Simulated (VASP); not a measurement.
# AlNi (P4/mmm) in VASP: a series of runs

Runs on AlNi. Level: PBE. Tasks: single point.

Program: VASP 6.6.1. These are calculated values, not measurements. Logs are shortened: lines on timing, memory, paths and dates and some standing lists are left out, and cuts for length are marked.

**1. The cell of the first run**

The structure is tetragonal, space group P4/mmm (No. 123). Conventional cell: a = 2.937 Å, b = 2.937 Å, c = 2.823 Å, α = 90.00°, β = 90.00°, γ = 90.00°. Within 3.3 Å of Al (site symmetry 4/mmm) lie 8 Ni at 2.51 Å and 6 Al at 2.82 to 2.94 Å. Within 3.3 Å of Ni (site symmetry 4/mmm) lie 8 Al at 2.51 Å and 6 Ni at 2.82 to 2.94 Å.

**2. Single point, PBE**

Input file INCAR:

```
SYSTEM = AlNi
ALGO = Fast
EDIFF = 1E-6
ENCUT = 520
GGA = PE
ISIF = 2
ISMEAR = 0
LASPH = .True.
LCHARG = .False.
LREAL = .False.
LWAVE = .False.
NBANDS = 14
NELM = 60
PREC = Accurate
SIGMA = 0.15
```

Input file KPOINTS:

```
k-points
0
Gamma
  16 16 16
  0 0 0
```

Input file POSCAR:

```
AlNi
1.0
    2.0766483773     -2.0766140125      0.0000000000
    2.0766483773      2.0766140125      0.0000000000
    0.0000000000      0.0000000000      2.8231000000
Al Ni
1 1
Direct
    0.0000000000      0.0000000000      0.0000000000
    0.5000000000      0.5000000000      0.5000000000
```

Potentials or basis: VASP PAW PBE potentials, release 64 (Al, Ni).

On the command line:

```
> cat potpaw_PBE.64/Al/POTCAR potpaw_PBE.64/Ni/POTCAR > POTCAR
> mpirun -np 1 vasp_std > vasp.out
```

OUTCAR:

```text
SYSTEM = AlNi
   EDIFF = 1E-6
   ENCUT = 520
   GGA = PE
   ISIF = 2
   ISMEAR = 0
   LASPH = .True.
   LREAL = .False.
   NELM = 60
   PREC = Accurate

 ion  position               nearest neighbor table
   1  0.000  0.000  0.000-   2 2.51   2 2.51   2 2.51   2 2.51   2 2.51   2 2.51   2 2.51   2 2.51

   2  0.500  0.500  0.500-   1 2.51   1 2.51   1 2.51   1 2.51   1 2.51   1 2.51   1 2.51   1 2.51

  LATTYP: Found a base centered orthorhombic cell.
 ALAT       =     4.1532280250
 B/A-ratio  =     1.0000165485
 C/A-ratio  =     0.6797363359

  Lattice vectors:

 A1 = (  -2.0766483773,  -2.0766140125,   0.0000000000)
 A2 = (   2.0766483773,  -2.0766140125,   0.0000000000)
 A3 = (   0.0000000000,   0.0000000000,   2.8231000000)

Analysis of symmetry for initial positions (statically):
=====================================================================
 Subroutine PRICEL returns:
 Original cell was already a primitive cell.

 Routine SETGRP: Setting up the symmetry group for a
 base centered orthorhombic supercell.

 Subroutine GETGRP returns: Found  8 space group operations
 (whereof  8 operations were pure point group operations)
 out of a pool of  8 trial point group operations.

The static configuration has the point symmetry D_2h.

Analysis of symmetry for dynamics (positions and initial velocities):
=====================================================================
 Subroutine PRICEL returns:
 Original cell was already a primitive cell.

 Routine SETGRP: Setting up the symmetry group for a
 base centered orthorhombic supercell.

 Subroutine GETGRP returns: Found  8 space group operations
 (whereof  8 operations were pure point group operations)
 out of a pool of  8 trial point group operations.

The dynamic configuration has the point symmetry D_2h.

 Subroutine INISYM returns: Found  8 space group operations
 (whereof  8 operations are pure point group operations),
 and found     1 'primitive' translations

----------------------------------------------------------------------------------------

                                     Primitive cell

  volume of cell :      24.3487

  direct lattice vectors                    reciprocal lattice vectors
     2.076648377 -2.076614012  0.000000000     0.240772586 -0.240776570  0.000000000
     2.076648377  2.076614012  0.000000000     0.240772586  0.240776570  0.000000000
     0.000000000  0.000000000  2.823100000     0.000000000  0.000000000  0.354220538

  length of vectors
     2.936800000  2.936800000  2.823100000     0.340506674  0.340506674  0.354220538

  position of ions in fractional coordinates (direct lattice)
     0.000000000  0.000000000  0.000000000
     0.500000000  0.500000000  0.500000000

  ion indices of the primitive-cell ions
   primitive index   ion index
                 1           1
                 2           2

----------------------------------------------------------------------------------------

 KPOINTS: k-points

Automatic generation of k-mesh.
 Grid dimensions read from file:
 generate k-points for:   16   16   16

 Generating k-lattice:

  Cartesian coordinates                     Fractional coordinates (reciprocal lattice)
     0.015048287 -0.015048536  0.000000000     0.062500000  0.000000000  0.000000000
     0.015048287  0.015048536  0.000000000     0.000000000  0.062500000  0.000000000
     0.000000000  0.000000000  0.022138784     0.000000000  0.000000000  0.062500000

  Length of vectors
     0.021281667  0.021281667  0.022138784

  Shift w.r.t. Gamma in fractional coordinates (k-lattice)
     0.000000000  0.000000000  0.000000000

 Subroutine IBZKPT returns following result:
 ===========================================

 Found    657 irreducible k-points:

 Following reciprocal coordinates:
            Coordinates               Weight
  0.000000  0.000000  0.000000      1.000000
  0.062500 -0.000000  0.000000      4.000000
  0.125000 -0.000000  0.000000      4.000000
  0.187500  0.000000  0.000000      4.000000
  0.250000 -0.000000  0.000000      4.000000
  0.312500 -0.000000  0.000000      4.000000
[... 16 lines left out ...]
 -0.125000  0.062500  0.000000      4.000000
 -0.062500  0.062500  0.000000      2.000000
 [... further k-points ...]
   k-points           NKPTS =    657   k-points in BZ     NKDIM =    657   number of bands    NBANDS=     14
   number of dos      NEDOS =    301   number of ions     NIONS =      2
   total plane-waves  NPLWV =  13824
   dimension x,y,z NGX =    24 NGY =   24 NGZ =   24
   dimension x,y,z NGXF=    48 NGYF=   48 NGZF=   48
   ions per type =               1   1
   NGX,Y,Z   is equivalent  to a cutoff of  13.59, 13.59, 14.13 a.u.
   NGXF,Y,Z  is equivalent  to a cutoff of  27.17, 27.17, 28.27 a.u.
 SYSTEM =  AlNi
   PREC   = accura    normal or accurate (medium, high low for compatibility)
   ISTART =      0    job   : 0-new  1-cont  2-samecut
   ICHARG =      2    charge: 1-file 2-atom 10-const
   ISPIN  =      1    spin polarized calculation?
   LNONCOLLINEAR =      F non collinear calculations
   LSORBIT =      F    spin-orbit coupling
   LASPH  =      T    aspherical Exc in radial PAW
   ENCUT  =  520.0 eV  38.22 Ry    6.18 a.u.   5.46  5.46  5.25*2*pi/ulx,y,z
   NELM   =     60;   NELMIN=  2; NELMDL= -5     # of ELM steps
   EDIFF  = 0.1E-05   stopping-criterion for ELM
   LREAL  =      F    real-space projection
   EDIFFG = 0.1E-04   stopping-criterion for IOM
   NSW    =      0    number of steps for IOM
   IBRION =     -1    ionic relax: 0-MD 1-quasi-New 2-CG
   NFREE  =      0    steps in history (QN), initial steepest desc. (CG)
   ISIF   =      2    stress and relaxation
   ISYM   =      2    0-nonsym 1-usesym 2-fastsym
   POTIM  = 0.5000    time-step for ionic-motion
   TEBEG  =    0.0;   TEEND  =   0.0 temperature during run
   PSTRESS=    0.0 pullay stress
   NELECT =      13.0000    total number of electrons
   NUPDOWN=      -1.0000    fix difference up-down
   EMIN   =  10.00;   EMAX   =-10.00  energy-range for DOS
   EFERMI =   0.00;   METHOD = LEGACY
   ISMEAR =     0;   SIGMA  =   0.15  broadening in eV -4-tet -1-fermi 0-gaus
   EFERMI_NEDOS =   21; number of points for ismear=-14 and -15
   IALGO  =     68    algorithm
   IMIX   =      4    mixing-type and parameters
     AMIX     =   0.40;   BMIX     =  1.00
     AMIX_MAG =   1.60;   BMIX_MAG =  1.00
  volume/ion in A,a.u.               =      12.17        82.16
  Fermi-wavevector in a.u.,A,eV,Ry     =   1.328101  2.509746 23.998650  1.763851
  Thomas-Fermi vector in A             =   2.457363
   LORBIT       =      0    0 simple, 1 ext, 2 COOP (PROOUT), +10 PAW based schemes
   GGA     = PE    functional components
   LHFCALC =     F    Hartree Fock is set to
   AEXX    =    0.0000 exact exchange contribution
   IVDW    =     0    specifies the selected vdW correction
   LEPSILON=     F    determine dielectric tensor
   LRPA    =     F    only Hartree local field effects (RPA)
 non-spin polarized calculation
 RMM-DIIS sequential band-by-band and
 Gauss-broadening in eV      SIGMA  =   0.15
  energy-cutoff  :      520.00
  volume of cell :       24.35
 maximum number of plane-waves:       674
 NGX is ok and might be reduce to    24

 number of electron      12.9999999 magnetization

 Free energy of the ion-electron system (eV)
  ---------------------------------------------------
  ext. energy  EPLUGINS =         0.00000000
  ---------------------------------------------------
  free energy    TOTEN  =       -10.53657678 eV

  energy without entropy =      -10.52658483  energy(sigma->0) =      -10.53158080

 E-fermi :   9.7917     XC(G=0): -11.9616

 val. band max:        9.7810107225   @ k =   0.5000   0.4375   0.3125
 cond. band min:       9.7934417975   @ k =  -0.2500   0.0625   0.3750
 fundamental gap:      0.0124310750
 Fermi energy:         9.7917196515

 k-point     1 :       0.0000    0.0000    0.0000
  band No.  band energies     occupation
      1      -1.2187      2.00000
      2       6.6319      2.00000
      3       6.6598      2.00000
      4       8.2150      2.00000
      5       8.3250      2.00000
      6       8.3251      2.00000
      7      14.7535      0.00000
      8      14.7536      0.00000
      9      16.1684      0.00000
     10      17.6921      0.00000
     11      17.9367      0.00000
     12      23.2935      0.00000
     13      29.9106      0.00000
     14      30.8334      0.00000

 k-point     2 :       0.0625   -0.0000    0.0000
  band No.  band energies     occupation
      1      -1.1495      2.00000
      2       6.6269      2.00000
      3       6.6712      2.00000
      4       8.1837      2.00000
      5       8.2999      2.00000
      6       8.3279      2.00000
      7      14.0400      0.00000
      8      14.8479      0.00000
      9      16.2562      0.00000
     10      17.8448      0.00000
     11      18.4748      0.00000
     12      23.4952      0.00000
     13      29.0217      0.00000
     14      30.0556      0.00000

 k-point     3 :       0.1250   -0.0000    0.0000
  band No.  band energies     occupation
      1      -0.9425      2.00000
      2       6.5877      2.00000
      3       6.7132      2.00000
      4       8.0973      2.00000
      5       8.2297      2.00000
      6       8.3360      2.00000
      7      12.7401      0.00000
      8      15.1236      0.00000
      9      16.5146      0.00000
     10      17.8698      0.00000
     11      19.6361      0.00000
     12      24.1545      0.00000
     13      27.5332      0.00000
     14      28.6468      0.00000
[... 324 lines left out ...]
 k-point    23 :      -0.1250    0.0625    0.0000
  band No.  band energies     occupation
      1      -0.8738      2.00000
      2       6.6022      2.00000
      3       6.7107      2.00000
      4       8.0599      2.00000
      5       8.2319      2.00000
      6       8.3126      2.00000
      7      12.8040      0.00000
      8      14.4007      0.00000
      9      16.6010      0.00000
     10      18.4672      0.00000
     11      19.8025      0.00000
     12      24.3162      0.00000
     13      26.6595      0.00000
     14      28.6826      0.00000

 k-point    24 :      -0.0625    0.0625    0.0000
  band No.  band energies     occupation
      1      -1.0803      2.00000
      2       6.6300      2.00000
      3       6.6759      2.00000
      4       8.1506      2.00000
      5       8.2974      2.00000
      6       8.3084      2.00000
      7      14.0103      0.00000
      8      14.2483      0.00000
      9      16.3437      0.00000
     10      18.3667      0.00000
     11      18.6619      0.00000
     12      23.6876      0.00000
     13      28.1288      0.00000
     14      30.1068      0.00000

 [... further k-points ...]
[... 5 lines left out ...]
  --------------------------------------------------------------------------------------
  -------------------------------------------------------------------------------------
  Total       -0.3124390     -0.3118721      0.2052472     -0.0000000      0.0000000      0.0000000
  in kB      -20.5589452    -20.5216415     13.5055654     -0.0000000      0.0000000      0.0000000
  external PRESSURE =      -9.1916738 kB  Pullay stress =       0.0000000 kB

 VOLUME and BASIS-vectors are now :
 -----------------------------------------------------------------------------
  energy-cutoff  :      520.00
  volume of cell :       24.35
      direct lattice vectors                 reciprocal lattice vectors
     2.076648377 -2.076614012  0.000000000     0.240772586 -0.240776570  0.000000000
     2.076648377  2.076614012  0.000000000     0.240772586  0.240776570  0.000000000
     0.000000000  0.000000000  2.823100000     0.000000000  0.000000000  0.354220538

 POSITION                                       TOTAL-FORCE (eV/Angst)
 -----------------------------------------------------------------------------------
      0.00000      0.00000      0.00000         0.000000      0.000000      0.000000
      2.07665      0.00000      1.41155        -0.000000      0.000000      0.000000
 -----------------------------------------------------------------------------------
    total drift:                                0.000000     -0.000000     -0.000000

  FREE ENERGIE OF THE ION-ELECTRON SYSTEM (eV)
  ---------------------------------------------------
  free  energy   TOTEN  =       -10.5365767753 eV

  energy  without entropy=      -10.5265848259  energy(sigma->0) =      -10.53158080
```

Wall time 68 s (1 thread of Intel Xeon 6975P-C (Granite Rapids), shared host); peak memory 0.33 GiB.

What came out:

```
Free energy            : -10.5366 eV
Pressure               : -0.9 GPa
Band gap on the k mesh : zero (an odd number of electrons rules out a gap without spin polarisation)
```

[end of part 1 of 2]
